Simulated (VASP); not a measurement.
# GaSb in VASP: further runs

GaSb is run at these levels: PBE+D3(BJ); tasks: single point.

Program: VASP 6.6.1. These are calculated values, not measurements. Logs are shortened: lines on timing, memory, paths and dates and some standing lists are left out, and cuts for length are marked.

## 1. The cell of the first run

The cell holds a slab with vacuum, 2 atoms: a = 4.274 Å, b = 4.274 Å, c = 28.000 Å, α = 90.00°, β = 90.00°, γ = 120.00°.

## 2. Single point, PBE+D3(BJ)

INCAR reads:

```
ALGO = Normal
DIPOL = 0.5 0.5 0.500
EDIFF = 1E-6
ENCUT = 400
GGA = PE
GGA_COMPAT = False
IDIPOL = 3
ISIF = 2
ISMEAR = 0
IVDW = 12
LASPH = True
LCHARG = True
LDIPOL = True
LELF = True
LREAL = False
LVACPOTAV = True
LVHAR = True
LWAVE = False
NBANDS = 16
NELM = 120
NELMDL = -8
PREC = Accurate
SIGMA = 0.01
```

KPOINTS reads:

```
k-points
0
Gamma
  9 9 1
```

POSCAR reads:

```
GaSb
1.0
    4.2740000000      0.0000000000      0.0000000000
   -2.1370000000      3.7013925758      0.0000000000
    0.0000000000      0.0000000000     28.0000000000
Ga Sb
1 1
Direct
    0.3333333333      0.6666666667      0.5134821429
    0.6666666667      0.3333333333      0.4865178571
```

Potentials or basis: VASP PAW PBE potentials, release 64 (Ga_d, Sb).

Started as:

```bash
$ cat potpaw_PBE.64/Ga_d/POTCAR potpaw_PBE.64/Sb/POTCAR > POTCAR
$ mpirun -np 1 vasp_std > vasp.out
```

OUTCAR:

```text
EDIFF = 1E-6
   ENCUT = 400
   GGA = PE
   ISIF = 2
   ISMEAR = 0
   IVDW = 12
   LASPH = True
   LREAL = False
   NELM = 120
   NELMDL = -8
   PREC = Accurate
 IVDW          = 12

 ion  position               nearest neighbor table
   1  0.333  0.667  0.513-   2 2.58   2 2.58   2 2.58
   2  0.667  0.333  0.487-   1 2.58   1 2.58   1 2.58

  LATTYP: Found a hexagonal cell.
 ALAT       =     4.2740000000
 C/A-ratio  =     6.5512400562

  Lattice vectors:

 A1 = (   4.2740000000,   0.0000000000,   0.0000000000)
 A2 = (  -2.1370000000,   3.7013925758,   0.0000000000)
 A3 = (   0.0000000000,   0.0000000000,  28.0000000000)

Analysis of symmetry for initial positions (statically):
=====================================================================
 Subroutine PRICEL returns:
 Original cell was already a primitive cell.

 Routine SETGRP: Setting up the symmetry group for a
 hexagonal supercell.

 Subroutine GETGRP returns: Found  6 space group operations
 (whereof  6 operations were pure point group operations)
 out of a pool of 24 trial point group operations.

The static configuration has the point symmetry C_3v.

Analysis of symmetry for dynamics (positions and initial velocities):
=====================================================================
 Subroutine PRICEL returns:
 Original cell was already a primitive cell.

 Routine SETGRP: Setting up the symmetry group for a
 hexagonal supercell.

 Subroutine GETGRP returns: Found  6 space group operations
 (whereof  6 operations were pure point group operations)
 out of a pool of 24 trial point group operations.

The dynamic configuration has the point symmetry C_3v.

 Subroutine INISYM returns: Found  6 space group operations
 (whereof  6 operations are pure point group operations),
 and found     1 'primitive' translations

----------------------------------------------------------------------------------------

                                     Primitive cell

  volume of cell :     442.9531

  direct lattice vectors                    reciprocal lattice vectors
     4.274000000  0.000000000  0.000000000     0.233972859  0.135084293  0.000000000
    -2.137000000  3.701392576  0.000000000     0.000000000  0.270168586  0.000000000
     0.000000000  0.000000000 28.000000000     0.000000000  0.000000000  0.035714286

  length of vectors
     4.274000000  4.274000000 28.000000000     0.270168586  0.270168586  0.035714286

  position of ions in fractional coordinates (direct lattice)
     0.333333333  0.666666667  0.513482143
     0.666666667  0.333333333  0.486517857

  ion indices of the primitive-cell ions
   primitive index   ion index
                 1           1
                 2           2

----------------------------------------------------------------------------------------

 KPOINTS: k-points

Automatic generation of k-mesh.
 Grid dimensions read from file:
 generate k-points for:    9    9    1

 Generating k-lattice:

  Cartesian coordinates                     Fractional coordinates (reciprocal lattice)
     0.025996984  0.015009366  0.000000000     0.111111111  0.000000000  0.000000000
     0.000000000  0.030018732  0.000000000     0.000000000  0.111111111  0.000000000
     0.000000000  0.000000000  0.035714286     0.000000000  0.000000000  1.000000000

  Length of vectors
     0.030018732  0.030018732  0.035714286

  Shift w.r.t. Gamma in fractional coordinates (k-lattice)
     0.000000000  0.000000000  0.000000000

 Subroutine IBZKPT returns following result:
 ===========================================

 Found     12 irreducible k-points:

 Following reciprocal coordinates:
            Coordinates               Weight
  0.000000  0.000000  0.000000      1.000000
  0.111111  0.000000  0.000000      6.000000
  0.222222 -0.000000  0.000000      6.000000
  0.333333 -0.000000  0.000000      6.000000
  0.444444 -0.000000  0.000000      6.000000
  0.111111  0.111111  0.000000      6.000000
  0.222222  0.111111  0.000000     12.000000
  0.333333  0.111111  0.000000     12.000000
  0.444444  0.111111  0.000000      6.000000
  0.222222  0.222222  0.000000      6.000000
  0.333333  0.222222  0.000000     12.000000
  0.333333  0.333333  0.000000      2.000000
   k-points           NKPTS =     12   k-points in BZ     NKDIM =     12   number of bands    NBANDS=     16
   number of dos      NEDOS =    301   number of ions     NIONS =      2
   total plane-waves  NPLWV = 150528
   dimension x,y,z NGX =    28 NGY =   28 NGZ =  192
   dimension x,y,z NGXF=    56 NGYF=   56 NGZF=  384
   ions per type =               1   1
   NGX,Y,Z   is equivalent  to a cutoff of  10.89, 10.89, 11.40 a.u.
   NGXF,Y,Z  is equivalent  to a cutoff of  21.78, 21.78, 22.80 a.u.
 SYSTEM =  unknown system
   PREC   = accura    normal or accurate (medium, high low for compatibility)
   ISTART =      0    job   : 0-new  1-cont  2-samecut
   ICHARG =      2    charge: 1-file 2-atom 10-const
   ISPIN  =      1    spin polarized calculation?
   LNONCOLLINEAR =      F non collinear calculations
   LSORBIT =      F    spin-orbit coupling
   LASPH  =      T    aspherical Exc in radial PAW
   ENCUT  =  400.0 eV  29.40 Ry    5.42 a.u.   6.97  6.97 45.66*2*pi/ulx,y,z
   NELM   =    120;   NELMIN=  2; NELMDL= -8     # of ELM steps
   EDIFF  = 0.1E-05   stopping-criterion for ELM
   LREAL  =      F    real-space projection
   EDIFFG = 0.1E-04   stopping-criterion for IOM
   NSW    =      0    number of steps for IOM
   IBRION =     -1    ionic relax: 0-MD 1-quasi-New 2-CG
   NFREE  =      0    steps in history (QN), initial steepest desc. (CG)
   ISIF   =      2    stress and relaxation
   ISYM   =      2    0-nonsym 1-usesym 2-fastsym
   POTIM  = 0.5000    time-step for ionic-motion
   TEBEG  =    0.0;   TEEND  =   0.0 temperature during run
   PSTRESS=    0.0 pullay stress
   NELECT =      18.0000    total number of electrons
   NUPDOWN=      -1.0000    fix difference up-down
   EMIN   =  10.00;   EMAX   =-10.00  energy-range for DOS
   EFERMI =   0.00;   METHOD = LEGACY
   ISMEAR =     0;   SIGMA  =   0.01  broadening in eV -4-tet -1-fermi 0-gaus
   EFERMI_NEDOS =   21; number of points for ismear=-14 and -15
   IALGO  =     38    algorithm
   IMIX   =      4    mixing-type and parameters
     AMIX     =   0.40;   BMIX     =  1.00
     AMIX_MAG =   1.60;   BMIX_MAG =  1.00
  volume/ion in A,a.u.               =     221.48      1494.60
  Fermi-wavevector in a.u.,A,eV,Ry     =   0.562833  1.063601  4.310071  0.316781
  Thomas-Fermi vector in A             =   1.599719
   LORBIT       =      0    0 simple, 1 ext, 2 COOP (PROOUT), +10 PAW based schemes
   GGA     = PE    functional components
   LHFCALC =     F    Hartree Fock is set to
   AEXX    =    0.0000 exact exchange contribution
   IVDW    =    12    specifies the selected vdW correction
   LEPSILON=     F    determine dielectric tensor
   LRPA    =     F    only Hartree local field effects (RPA)
 non-spin polarized calculation
 Gauss-broadening in eV      SIGMA  =   0.01
  energy-cutoff  :      400.00
  volume of cell :      442.95
 maximum number of plane-waves:      8093
 NGX is ok and might be reduce to    28
   NGX = 13   NGY = 13   NGZ = 91

 dipolmoment           0.000000      0.000000      0.000000 electrons x Angstroem

 number of electron      18.0000009 magnetization

 dipolmoment           0.000000      0.000000     -0.047625 electrons x Angstroem

 Free energy of the ion-electron system (eV)
  ---------------------------------------------------
  ext. energy  EPLUGINS =         0.00000000
  ---------------------------------------------------
  free energy    TOTEN  =        -6.56572307 eV

  energy without entropy =       -6.56572307  energy(sigma->0) =       -6.56572307

 E-fermi :  -3.4105     XC(G=0):  -1.6339

 val. band max:       -3.5120850447   @ k =   0.0000   0.0000   0.0000
 cond. band min:      -2.4686056530   @ k =   0.3333   0.3333   0.0000
 fundamental gap:      1.0434793917
 Fermi energy:        -3.4104636790

 k-point     1 :       0.0000    0.0000    0.0000
  band No.  band energies     occupation
      1     -18.2120      2.00000
      2     -18.1577      2.00000
      3     -18.1577      2.00000
      4     -18.0900      2.00000
      5     -18.0900      2.00000
      6     -13.7277      2.00000
[... 8 lines left out ...]
     15       1.1400      0.00000
     16       1.5122      0.00000

 k-point     2 :       0.1111    0.0000    0.0000
  band No.  band energies     occupation
      1     -18.2098      2.00000
      2     -18.1600      2.00000
      3     -18.1578      2.00000
      4     -18.0913      2.00000
      5     -18.0879      2.00000
      6     -13.6107      2.00000
[... 8 lines left out ...]
     15       1.2731      0.00000
     16       1.5981      0.00000

 k-point     3 :       0.2222   -0.0000    0.0000
  band No.  band energies     occupation
      1     -18.2045      2.00000
      2     -18.1655      2.00000
      3     -18.1580      2.00000
      4     -18.0944      2.00000
      5     -18.0823      2.00000
      6     -13.2705      2.00000
[... 8 lines left out ...]
     15       2.0442      0.00000
     16       2.1425      0.00000

 k-point     4 :       0.3333   -0.0000    0.0000
  band No.  band energies     occupation
      1     -18.1988      2.00000
      2     -18.1717      2.00000
      3     -18.1583      2.00000
      4     -18.0979      2.00000
      5     -18.0758      2.00000
      6     -12.7563      2.00000
[... 8 lines left out ...]
     15       2.8697      0.00000
     16       2.9598      0.00000
[... 96 lines left out ...]
 k-point    10 :       0.2222    0.2222    0.0000
  band No.  band energies     occupation
      1     -18.1948      2.00000
      2     -18.1742      2.00000
      3     -18.1598      2.00000
      4     -18.0982      2.00000
      5     -18.0746      2.00000
      6     -12.4710      2.00000
[... 8 lines left out ...]
     15       2.5812      0.00000
     16       2.8051      0.00000

 k-point    11 :       0.3333    0.2222    0.0000
  band No.  band energies     occupation
      1     -18.1902      2.00000
      2     -18.1781      2.00000
      3     -18.1606      2.00000
      4     -18.0993      2.00000
      5     -18.0722      2.00000
      6     -12.0180      2.00000
[... 8 lines left out ...]
     15       3.4363      0.00000
     16       3.5393      0.00000

 k-point    12 :       0.3333    0.3333    0.0000
  band No.  band energies     occupation
      1     -18.1863      2.00000
      2     -18.1811      2.00000
      3     -18.1614      2.00000
      4     -18.0993      2.00000
      5     -18.0720      2.00000
      6     -11.8237      2.00000
[... 8 lines left out ...]
     15       3.3113      0.00000
     16       3.4594      0.00000

------------------------ aborting loop because EDIFF is reached ----------------------------------------

 Edisp (eV)   -0.29374

 E8    (eV) :    -0.1470

  FORCE on cell =-STRESS in cart. coord.  units (eV):
  Direction    XX          YY          ZZ          XY          YZ          ZX
  --------------------------------------------------------------------------------------
  -------------------------------------------------------------------------------------
  Total       0.88215     0.88215    -0.06330     0.00000     0.00000     0.00000
  in kB       3.19076     3.19076    -0.22895     0.00000     0.00000     0.00000
  external pressure =        2.05 kB  Pullay stress =        0.00 kB

 VOLUME and BASIS-vectors are now :
 -----------------------------------------------------------------------------
  energy-cutoff  :      400.00
  volume of cell :      442.95
      direct lattice vectors                 reciprocal lattice vectors
     4.274000000  0.000000000  0.000000000     0.233972859  0.135084293  0.000000000
    -2.137000000  3.701392576  0.000000000     0.000000000  0.270168586  0.000000000
     0.000000000  0.000000000 28.000000000     0.000000000  0.000000000  0.035714286

 POSITION                                       TOTAL-FORCE (eV/Angst)
 -----------------------------------------------------------------------------------
     -0.00000      2.46760     14.37750        -0.000000      0.000000     -0.008460
      2.13700      1.23380     13.62250         0.000000     -0.000000      0.008460
 -----------------------------------------------------------------------------------
    total drift:                                0.000005     -0.000002     -0.000619

  FREE ENERGIE OF THE ION-ELECTRON SYSTEM (eV)
  ---------------------------------------------------
  free  energy   TOTEN  =        -6.8594646157 eV

  energy  without entropy=       -6.8594646157  energy(sigma->0) =       -6.85946462

 vacuum level on the upper side and lower side of the slab         0.898         1.443
```

It took 3.3 min on 1 thread of Intel Xeon 8259CL, shared host; peak memory 0.39 GiB.

Results:

```yaml
Free_energy: -6.8595 eV
Largest_force: 0.008 eV/Å
Band_gap_on_the_k_mesh: 1.04 eV (least direct gap 1.17 eV)
Dispersion_energy_per_atom: -0.147 eV
```

Forces in eV/Å, atoms in the order of the input:
```
Ga   0.000  0.000 -0.008
Sb   0.000  0.000  0.008
```

Levels at points of the mesh, in eV from the valence-band top:
```csv
k point,band 5,band 6,band 7,band 8,band 9,band 10,band 11,band 12,band 13,band 14
"(0.00, 0.00, 0.00)",-14.58,-10.22,-2.79,0.00,0.00,1.17,2.64,4.21,4.21,4.39
```

Caveat: spin-orbit coupling is left out, which moves the levels of the heavy elements.

## 3. Single point, PBE+D3(BJ)

INCAR reads:

```
SYSTEM = GaSb
PREC = Accurate ; ENCUT = 400
EDIFF = 1E-6 ; ISMEAR = 0
SIGMA = 0.01 ; LREAL = .FALSE.
LASPH = .TRUE. ; NELM = 120
ALGO = Normal ; ISIF = 2
LWAVE = .FALSE. ; LCHARG = .FALSE.
LDIPOL = .TRUE. ; IDIPOL = 3
DIPOL = 0.5 0.5 0.500 ; GGA = PE
IVDW = 12 ; NBANDS = 16
GGA_COMPAT = .FALSE. ; NELMDL = -8
```

KPOINTS reads:

```
Automatic mesh
0
G
  9 9 1
  0 0 0
```

POSCAR reads:

```
GaSb
1.0
    4.2740000000      0.0000000000      0.0000000000
   -2.1370000000      3.7013925758      0.0000000000
    0.0000000000      0.0000000000     28.0000000000
Ga Sb
1 1
Direct
    0.3333333333      0.6666666667      0.5188928571
    0.6666666667      0.3333333333      0.4811071429
```

Potentials or basis: VASP PAW PBE potentials, release 64 (Ga_d, Sb).

Started as:

```bash
$ cat potpaw_PBE.64/Ga_d/POTCAR potpaw_PBE.64/Sb/POTCAR > POTCAR
$ mpirun -np 1 vasp_std > vasp.out
```

Run time: 3.1 min. Hardware: 1 thread of Intel Xeon 8259CL, shared host; peak memory 0.39 GiB.

It converged, with:

| Quantity | Value |
| --- | --- |
| Free energy | -6.6963 eV |
| Largest force | 1.118 eV/Å |
| Band gap on the k mesh | 0.12 eV (least direct gap 0.98 eV) |
| Dispersion energy per atom | -0.146 eV |

Forces in eV/Å, atoms in the order of the input:
```
Ga   0.000  0.000 -1.118
Sb   0.000  0.000  1.118
```

Levels at points of the mesh, in eV from the valence-band top:
```tsv
k point	band 6	band 7	band 8	band 9	band 10	band 11	band 12	band 13
(0.00, 0.00, 0.00)	-10.30	-3.81	0.00	0.00	0.98	1.70	3.59	3.86
```

Caveat: spin-orbit coupling is left out, which moves the levels of the heavy elements.

## 4. Single point, PBE+D3(BJ)

This run uses another cell than the first one.

INCAR reads:

```
PREC = Accurate
ENCUT = 400
EDIFF = 1E-6
ISMEAR = 0
SIGMA = 0.01
LREAL = F
LASPH = T
NELM = 120
ALGO = Normal
ISIF = 2
LWAVE = F
LCHARG = F
LDIPOL = T
IDIPOL = 3
DIPOL = 0.5 0.5 0.500
GGA = PE
IVDW = 12
NBANDS = 16
GGA_COMPAT = F
NELMDL = -8
```

KPOINTS reads:

```
regular mesh
0
Gamma
  9 9 1
```

POSCAR reads:

```
GaSb
1.0
    4.3580000000      0.0000000000      0.0000000000
   -2.1790000000      3.7741387097      0.0000000000
    0.0000000000      0.0000000000     28.0000000000
Ga Sb
1 1
Direct
    0.3333333333      0.6666666667      0.5053928571
    0.6666666667      0.3333333333      0.4946071429
```

Started as:

```bash
$ cat potpaw_PBE.64/Ga_d/POTCAR potpaw_PBE.64/Sb/POTCAR > POTCAR
$ mpirun -np 1 vasp_std > vasp.out
```

Run time: 2.7 min. Hardware: 1 thread of Intel Xeon 8259CL, shared host; peak memory 0.39 GiB.

Results (log left out):

- Free energy: -6.7408 eV
- Largest force: 0.403 eV/Å
- Band gap on the k mesh: zero (bands 9 and 10 overlap by 0.02 eV)
- Dispersion energy per atom: -0.141 eV

Forces on the atoms (eV/Å):
```
Ga   0.000  0.000  0.403
Sb   0.000  0.000 -0.403
```

Levels at points of the mesh, in eV from the Fermi level:
```
           k point  band 7  band 8  band 9  band 10  band 11  band 12
(0.00, 0.00, 0.00)   -2.14   -0.66   -0.66    -0.02     3.53     3.84
```

Caveat: spin-orbit coupling is left out, which moves the levels of the heavy elements.

## 5. Single point, PBE+D3(BJ)

This run uses another cell than the first one.

INCAR reads:

```
SYSTEM = GaSb
PREC = Accurate ; ENCUT = 400
EDIFF = 1E-6 ; ISMEAR = 0
SIGMA = 0.01 ; LREAL = .False.
LASPH = .True. ; NELM = 120
ALGO = Normal ; ISIF = 2
LWAVE = .False. ; LCHARG = .False.
LDIPOL = .True. ; IDIPOL = 3
DIPOL = 0.5 0.5 0.500 ; GGA = PE
IVDW = 12 ; NBANDS = 16
GGA_COMPAT = .False. ; NELMDL = -8
```

KPOINTS reads:

```
Automatic mesh
0
Gamma
  9 9 1
  0 0 0
```

POSCAR reads:

```
GaSb
1.0
    4.3580000000      0.0000000000      0.0000000000
   -2.1790000000      3.7741387097      0.0000000000
    0.0000000000      0.0000000000     28.0000000000
Ga Sb
1 1
Direct
    0.3333333333      0.6666666667      0.5107857143
    0.6666666667      0.3333333333      0.4892142857
```

Started as:

```bash
$ cat potpaw_PBE.64/Ga_d/POTCAR potpaw_PBE.64/Sb/POTCAR > POTCAR
$ mpirun -np 1 vasp_std > vasp.out
```

It took 2.8 min on 1 thread of Intel Xeon 8259CL, shared host; peak memory 0.39 GiB.

Results (log left out):

```yaml
Free_energy: -6.8632 eV
Largest_force: 0.238 eV/Å
Band_gap_on_the_k_mesh: 0.65 eV (least direct gap 0.84 eV)
Dispersion_energy_per_atom: -0.141 eV
```

Forces on the atoms (eV/Å):
```
Ga   0.000  0.000  0.238
Sb   0.000  0.000 -0.238
```

Levels at points of the mesh, in eV from the valence-band top:
```tsv
k point	band 5	band 6	band 7	band 8	band 9	band 10	band 11	band 12	band 13	band 14
(0.00, 0.00, 0.00)	-14.59	-10.06	-2.38	-0.19	-0.19	0.65	3.13	4.12	4.12	4.67
```

Caveat: spin-orbit coupling is left out, which moves the levels of the heavy elements.

## 6. Single point, PBE+D3(BJ)

This run uses another cell than the first one.

INCAR reads:

```
SYSTEM = GaSb
PREC = Accurate
ENCUT = 400
EDIFF = 1E-6
ISMEAR = 0
SIGMA = 0.01
LREAL = .False.
LASPH = .True.
NELM = 120
ALGO = Normal
ISIF = 2
LWAVE = .False.
LCHARG = .False.
LDIPOL = .True.
IDIPOL = 3
DIPOL = 0.5 0.5 0.500
GGA = PE
IVDW = 12
NBANDS = 16
GGA_COMPAT = .False.
NELMDL = -8
```

KPOINTS is that of step 5.

POSCAR reads:

```
GaSb
1.0
    4.3580000000      0.0000000000      0.0000000000
   -2.1790000000      3.7741387097      0.0000000000
    0.0000000000      0.0000000000     28.0000000000
Ga Sb
1 1
Direct
    0.3333333333      0.6666666667      0.5161964286
    0.6666666667      0.3333333333      0.4838035714
```

Potentials or basis: VASP PAW PBE potentials, release 64 (Ga_d, Sb).

Started as:

```bash
$ cat potpaw_PBE.64/Ga_d/POTCAR potpaw_PBE.64/Sb/POTCAR > POTCAR
$ mpirun -np 1 vasp_std > vasp.out
```

Run time: 3 min. Hardware: 1 thread of Intel Xeon 8259CL, shared host; peak memory 0.39 GiB.

It converged, with:

- Free energy: -6.8138 eV
- Largest force: 0.648 eV/Å
- Band gap on the k mesh: 0.68 eV (least direct gap 0.98 eV)
- Dispersion energy per atom: -0.140 eV

Forces in eV/Å, atoms in the order of the input:
```
Ga   0.000  0.000 -0.648
Sb   0.000  0.000  0.648
```

Levels at points of the mesh, in eV from the valence-band top:
```csv
k point,band 7,band 8,band 9,band 10,band 11,band 12
"(0.00, 0.00, 0.00)",-3.16,0.00,0.00,0.98,2.21,4.00
```

Caveat: spin-orbit coupling is left out, which moves the levels of the heavy elements.

## 7. The runs side by side

```csv
cell,gap on the mesh (eV),largest force (eV/Å)
"a = 4.274, b = 4.274, c = 28.000 Å, angles 90.0, 90.0, 120.0°, 2 atoms, atomic positions A",1.04,0.01
"a = 4.274, b = 4.274, c = 28.000 Å, angles 90.0, 90.0, 120.0°, 2 atoms, atomic positions B",0.12,1.12
"a = 4.358, b = 4.358, c = 28.000 Å, angles 90.0, 90.0, 120.0°, 2 atoms, atomic positions C",none,0.40
"a = 4.358, b = 4.358, c = 28.000 Å, angles 90.0, 90.0, 120.0°, 2 atoms, atomic positions D",0.65,0.24
"a = 4.358, b = 4.358, c = 28.000 Å, angles 90.0, 90.0, 120.0°, 2 atoms, atomic positions E",0.68,0.65
```

Alike in all rows: task single point; level PBE+D3(BJ); potentials or basis VASP PAW PBE potentials, release 64 (Ga_d, Sb); no spin polarisation; k mesh 9 × 9 × 1; cutoff (eV) 400; smearing gaussian 0.01 eV.

Caveats: spin-orbit coupling is left out, which moves the levels of the heavy elements.

Total energies depend on the potentials used, so only differences within one code and one set of settings carry meaning.
